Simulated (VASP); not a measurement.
# MgO (I4mm) in VASP: single point with LDA

Aim: the single point of MgO with LDA.

Program: VASP 6.6.1. These are calculated values, not measurements. Logs are shortened: lines on timing, memory, paths and dates and some standing lists are left out, and cuts for length are marked.

## (1) The cell of the first run

It takes space group I4mm (No. 107, tetragonal). Conventional cell: a = 3.020 Å, b = 3.020 Å, c = 4.270 Å, α = 90.00°, β = 90.00°, γ = 90.00°. Within 2.5 Å of Mg (site symmetry 4mm) lie 6 O at 1.84 to 2.44 Å. O (site symmetry 4mm) has 6 Mg at 1.84 to 2.44 Å within 2.5 Å.

## (2) Single point, LDA

INCAR

```
ALGO = Normal
EDIFF = 1E-6
ENCUT = 840
GGA_COMPAT = F
ISIF = 2
ISMEAR = 0
LASPH = T
LCHARG = F
LREAL = F
LWAVE = F
NBANDS = 15
NELM = 120
PREC = Accurate
SIGMA = 0.05
```

KPOINTS

```
k-points
0
Gamma
  6 6 6
```

POSCAR

```
MgO
1.0
    0.0000000000      2.1351500000      2.1351500000
    2.1351500000      0.0000000000      2.1351500000
    2.1351500000      2.1351500000      0.0000000000
Mg O
1 1
Direct
    0.0702526755      0.0702526755     -0.0702526755
    0.5000000000      0.5000000000      0.5000000000
```

Potentials or basis: VASP PAW LDA potentials, release 64 (Mg_sv, O).

Launch:

```sh
> cat potpaw_LDA.64/Mg_sv/POTCAR potpaw_LDA.64/O/POTCAR > POTCAR
> mpirun -np 1 vasp_std > vasp.out
```

OUTCAR:

```text
EDIFF = 1E-6
   ENCUT = 840
   ISIF = 2
   ISMEAR = 0
   LASPH = T
   LREAL = F
   NELM = 120
   PREC = Accurate

 ion  position               nearest neighbor table
   1  0.070  0.070  0.930-   2 1.84
   2  0.500  0.500  0.500-   1 1.84

  LATTYP: Found a face centered cubic cell.
 ALAT       =     4.2703000000

  Lattice vectors:

 A1 = (   0.0000000000,   2.1351500000,   2.1351500000)
 A2 = (   2.1351500000,   0.0000000000,   2.1351500000)
 A3 = (   2.1351500000,   2.1351500000,   0.0000000000)

Analysis of symmetry for initial positions (statically):
=====================================================================
 Subroutine PRICEL returns:
 Original cell was already a primitive cell.

 Routine SETGRP: Setting up the symmetry group for a
 face centered cubic supercell.

 Subroutine GETGRP returns: Found  8 space group operations
 (whereof  8 operations were pure point group operations)
 out of a pool of 48 trial point group operations.

The static configuration has the point symmetry C_4v.

Analysis of symmetry for dynamics (positions and initial velocities):
=====================================================================
 Subroutine PRICEL returns:
 Original cell was already a primitive cell.

 Routine SETGRP: Setting up the symmetry group for a
 face centered cubic supercell.

 Subroutine GETGRP returns: Found  8 space group operations
 (whereof  8 operations were pure point group operations)
 out of a pool of 48 trial point group operations.

The dynamic configuration has the point symmetry C_4v.

 Subroutine INISYM returns: Found  8 space group operations
 (whereof  8 operations are pure point group operations),
 and found     1 'primitive' translations

----------------------------------------------------------------------------------------

                                     Primitive cell

  volume of cell :      19.4677

  direct lattice vectors                    reciprocal lattice vectors
     0.000000000  2.135150000  2.135150000    -0.234175585  0.234175585  0.234175585
     2.135150000  0.000000000  2.135150000     0.234175585 -0.234175585  0.234175585
     2.135150000  2.135150000  0.000000000     0.234175585  0.234175585 -0.234175585

  length of vectors
     3.019558088  3.019558088  3.019558088     0.405604011  0.405604011  0.405604011

  position of ions in fractional coordinates (direct lattice)
     0.070252676  0.070252676  0.929747324
     0.500000000  0.500000000  0.500000000

  ion indices of the primitive-cell ions
   primitive index   ion index
                 1           1
                 2           2

----------------------------------------------------------------------------------------

 KPOINTS: k-points

Automatic generation of k-mesh.
 Grid dimensions read from file:
 generate k-points for:    6    6    6

 Generating k-lattice:

  Cartesian coordinates                     Fractional coordinates (reciprocal lattice)
    -0.039029264  0.039029264  0.039029264     0.166666667  0.000000000  0.000000000
     0.039029264 -0.039029264  0.039029264     0.000000000  0.166666667  0.000000000
     0.039029264  0.039029264 -0.039029264     0.000000000  0.000000000  0.166666667

  Length of vectors
     0.067600668  0.067600668  0.067600668

  Shift w.r.t. Gamma in fractional coordinates (k-lattice)
     0.000000000  0.000000000  0.000000000

 Subroutine IBZKPT returns following result:
 ===========================================

 Found     30 irreducible k-points:

 Following reciprocal coordinates:
            Coordinates               Weight
  0.000000  0.000000  0.000000      1.000000
  0.166667  0.000000  0.000000      8.000000
  0.333333  0.000000  0.000000      8.000000
  0.500000  0.000000  0.000000      4.000000
  0.166667  0.166667  0.000000      2.000000
  0.000000  0.166667  0.166667      4.000000
[... 16 lines left out ...]
  0.500000  0.333333  0.166667      8.000000
  0.166667  0.500000  0.333333      8.000000
 [... further k-points ...]
   k-points           NKPTS =     30   k-points in BZ     NKDIM =     30   number of bands    NBANDS=     15
   number of dos      NEDOS =    301   number of ions     NIONS =      2
   total plane-waves  NPLWV =  27000
   dimension x,y,z NGX =    30 NGY =   30 NGZ =   30
   dimension x,y,z NGXF=    60 NGYF=   60 NGZF=   60
   ions per type =               1   1
   NGX,Y,Z   is equivalent  to a cutoff of  16.52, 16.52, 16.52 a.u.
   NGXF,Y,Z  is equivalent  to a cutoff of  33.03, 33.03, 33.03 a.u.
 SYSTEM =  unknown system
   PREC   = accura    normal or accurate (medium, high low for compatibility)
   ISTART =      0    job   : 0-new  1-cont  2-samecut
   ICHARG =      2    charge: 1-file 2-atom 10-const
   ISPIN  =      1    spin polarized calculation?
   LNONCOLLINEAR =      F non collinear calculations
   LSORBIT =      F    spin-orbit coupling
   LASPH  =      T    aspherical Exc in radial PAW
   ENCUT  =  840.0 eV  61.74 Ry    7.86 a.u.   7.14  7.14  7.14*2*pi/ulx,y,z
   NELM   =    120;   NELMIN=  2; NELMDL= -5     # of ELM steps
   EDIFF  = 0.1E-05   stopping-criterion for ELM
   LREAL  =      F    real-space projection
   EDIFFG = 0.1E-04   stopping-criterion for IOM
   NSW    =      0    number of steps for IOM
   IBRION =     -1    ionic relax: 0-MD 1-quasi-New 2-CG
   NFREE  =      0    steps in history (QN), initial steepest desc. (CG)
   ISIF   =      2    stress and relaxation
   ISYM   =      2    0-nonsym 1-usesym 2-fastsym
   POTIM  = 0.5000    time-step for ionic-motion
   TEBEG  =    0.0;   TEEND  =   0.0 temperature during run
   PSTRESS=    0.0 pullay stress
   NELECT =      16.0000    total number of electrons
   NUPDOWN=      -1.0000    fix difference up-down
   EMIN   =  10.00;   EMAX   =-10.00  energy-range for DOS
   EFERMI =   0.00;   METHOD = LEGACY
   ISMEAR =     0;   SIGMA  =   0.05  broadening in eV -4-tet -1-fermi 0-gaus
   EFERMI_NEDOS =   21; number of points for ismear=-14 and -15
   IALGO  =     38    algorithm
   IMIX   =      4    mixing-type and parameters
     AMIX     =   0.40;   BMIX     =  1.00
     AMIX_MAG =   1.60;   BMIX_MAG =  1.00
  volume/ion in A,a.u.               =       9.73        65.69
  Fermi-wavevector in a.u.,A,eV,Ry     =   1.533474  2.897846 31.994681  2.351543
  Thomas-Fermi vector in A             =   2.640536
   LORBIT       =      0    0 simple, 1 ext, 2 COOP (PROOUT), +10 PAW based schemes
   GGA     = CA    functional components
   LHFCALC =     F    Hartree Fock is set to
   AEXX    =    0.0000 exact exchange contribution
   IVDW    =     0    specifies the selected vdW correction
   LEPSILON=     F    determine dielectric tensor
   LRPA    =     F    only Hartree local field effects (RPA)
 non-spin polarized calculation
 Gauss-broadening in eV      SIGMA  =   0.05
  energy-cutoff  :      840.00
  volume of cell :       19.47
 maximum number of plane-waves:      1090
 NGX is ok and might be reduce to    30

 number of electron      15.9999999 magnetization

 Free energy of the ion-electron system (eV)
  ---------------------------------------------------
  ext. energy  EPLUGINS =         0.00000000
  ---------------------------------------------------
  free energy    TOTEN  =       -12.92918395 eV

  energy without entropy =      -12.92918395  energy(sigma->0) =      -12.92918395

 E-fermi :   2.5401     XC(G=0): -11.6888

 val. band max:        2.2033531691   @ k =   0.0000   0.0000   0.0000
 cond. band min:       6.4665832601   @ k =   0.0000   0.0000   0.0000
 fundamental gap:      4.2632300910
 Fermi energy:         2.5401368809

 k-point     1 :       0.0000    0.0000    0.0000
  band No.  band energies     occupation
      1     -69.1030      2.00000
      2     -36.5765      2.00000
      3     -36.5665      2.00000
      4     -36.5665      2.00000
      5     -14.5289      2.00000
      6       2.1027      2.00000
      7       2.2034      2.00000
      8       2.2034      2.00000
      9       6.4666      0.00000
     10      17.7343      0.00000
     11      17.9056      0.00000
     12      17.9056      0.00000
     13      21.3071      0.00000
     14      23.1468      0.00000
     15      23.3195      0.00000

 k-point     2 :       0.1667    0.0000    0.0000
  band No.  band energies     occupation
      1     -69.1010      2.00000
      2     -36.5919      2.00000
      3     -36.5732      2.00000
      4     -36.5687      2.00000
      5     -14.2528      2.00000
      6       0.6915      2.00000
      7       2.0237      2.00000
      8       2.0573      2.00000
      9       7.8683      0.00000
     10      15.3155      0.00000
     11      18.2384      0.00000
     12      18.3206      0.00000
     13      21.7609      0.00000
     14      22.0345      0.00000
     15      23.7872      0.00000

 k-point     3 :       0.3333    0.0000    0.0000
  band No.  band energies     occupation
      1     -69.0973      2.00000
      2     -36.6310      2.00000
      3     -36.5783      2.00000
      4     -36.5733      2.00000
      5     -13.6363      2.00000
      6      -1.3423      2.00000
      7       1.7452      2.00000
      8       1.7815      2.00000
      9       9.4529      0.00000
     10      13.8560      0.00000
     11      18.1478      0.00000
     12      18.2281      0.00000
     13      22.2730      0.00000
     14      22.6729      0.00000
     15      23.4577      0.00000

 k-point     4 :       0.5000    0.0000    0.0000
  band No.  band energies     occupation
      1     -69.0950      2.00000
      2     -36.6506      2.00000
      3     -36.5804      2.00000
      4     -36.5754      2.00000
      5     -13.2851      2.00000
      6      -2.2289      2.00000
      7       1.6134      2.00000
      8       1.6508      2.00000
      9       9.7632      0.00000
     10      13.8783      0.00000
     11      17.8016      0.00000
     12      18.0748      0.00000
     13      22.0209      0.00000
     14      24.3171      0.00000
     15      24.5797      0.00000
[... 307 lines left out ...]
 k-point    22 :       0.0000    0.5000    0.5000
  band No.  band energies     occupation
      1     -69.0927      2.00000
      2     -36.6334      2.00000
      3     -36.6054      2.00000
      4     -36.5920      2.00000
      5     -13.0541      2.00000
      6      -1.6808      2.00000
      7       0.8736      2.00000
      8       0.9426      2.00000
      9      11.1818      0.00000
     10      11.3582      0.00000
     11      14.7689      0.00000
     12      20.1696      0.00000
     13      20.7901      0.00000
     14      26.5720      0.00000
     15      29.7720      0.00000

 k-point    23 :       0.5000    0.3333    0.1667
  band No.  band energies     occupation
      1     -69.0944      2.00000
      2     -36.6340      2.00000
      3     -36.5958      2.00000
      4     -36.5837      2.00000
      5     -13.2884      2.00000
      6      -1.1422      2.00000
      7       0.4660      2.00000
      8       1.2754      2.00000
      9      11.3191      0.00000
     10      12.9668      0.00000
     11      15.1492      0.00000
     12      18.8137      0.00000
     13      21.1588      0.00000
     14      24.6643      0.00000
     15      28.7206      0.00000

 k-point    24 :       0.1667    0.5000    0.3333
  band No.  band energies     occupation
      1     -69.0945      2.00000
      2     -36.6269      2.00000
      3     -36.5950      2.00000
      4     -36.5890      2.00000
      5     -13.2838      2.00000
      6      -1.1874      2.00000
      7       0.4299      2.00000
      8       1.2572      2.00000
      9      11.5621      0.00000
     10      13.1005      0.00000
     11      14.6371      0.00000
     12      19.4801      0.00000
     13      20.9454      0.00000
     14      24.5750      0.00000
     15      28.8229      0.00000

 [... further k-points ...]

------------------------ aborting loop because EDIFF is reached ----------------------------------------

  FORCE on cell =-STRESS in cart. coord.  units (eV):
  Direction    XX          YY          ZZ          XY          YZ          ZX
  --------------------------------------------------------------------------------------
  -------------------------------------------------------------------------------------
  Total       -1.5075805     -1.5075805      2.0569971      0.0000000      0.0000000      0.0000000
  in kB     -124.0726084   -124.0726084    169.2891348      0.0000000      0.0000000      0.0000000
  external PRESSURE =     -26.2853607 kB  Pullay stress =       0.0000000 kB

 VOLUME and BASIS-vectors are now :
 -----------------------------------------------------------------------------
  energy-cutoff  :      840.00
  volume of cell :       19.47
      direct lattice vectors                 reciprocal lattice vectors
     0.000000000  2.135150000  2.135150000    -0.234175585  0.234175585  0.234175585
     2.135150000  0.000000000  2.135150000     0.234175585 -0.234175585  0.234175585
     2.135150000  2.135150000  0.000000000     0.234175585  0.234175585 -0.234175585

 POSITION                                       TOTAL-FORCE (eV/Angst)
 -----------------------------------------------------------------------------------
      2.13515      2.13515      0.30000         0.000000      0.000000     -2.213109
      2.13515      2.13515      2.13515         0.000000      0.000000      2.213109
 -----------------------------------------------------------------------------------
    total drift:                                0.000000      0.000000      0.001105

  FREE ENERGIE OF THE ION-ELECTRON SYSTEM (eV)
  ---------------------------------------------------
  free  energy   TOTEN  =       -12.9291839547 eV

  energy  without entropy=      -12.9291839547  energy(sigma->0) =      -12.92918395
```

Run time: 15 s. Hardware: 1 thread of AMD EPYC 7R13 (Zen 3), shared host; peak memory 0.12 GiB.

What came out:

| Item | Value |
| --- | --- |
| Free energy | -12.9292 eV |
| Pressure | -2.6 GPa |
| Largest force | 2.213 eV/Å |
| Band gap on the k mesh | 4.26 eV |

Forces on the atoms (eV/Å):
```
Mg   0.000  0.000 -2.213
O    0.000  0.000  2.213
```

Levels at points of the mesh, in eV from the valence-band top:
| k point | band 6 | band 7 | band 8 | band 9 | band 10 | band 11 |
| --- | --- | --- | --- | --- | --- | --- |
| (0.00, 0.00, 0.00) | -0.10 | 0.00 | 0.00 | 4.26 | 15.53 | 15.70 |
| (0.50, 0.00, 0.00) | -4.43 | -0.59 | -0.55 | 7.56 | 11.67 | 15.60 |
| (0.50, 0.50, 0.00) | -3.79 | -1.25 | -1.25 | 8.86 | 8.94 | 12.56 |
| (0.00, 0.50, 0.50) | -3.88 | -1.33 | -1.26 | 8.98 | 9.15 | 12.57 |

Caveat: the k points lie up to 0.42 Å⁻¹ apart; the cell differs from its parent crystal (all Mg atoms moved -0.300 Å, as atom 1 towards its neighbour atom 2 (O) at 2.135 Å); forces of over 1 eV/Å act on the atoms, so gaps and moduli don't describe the material at rest.
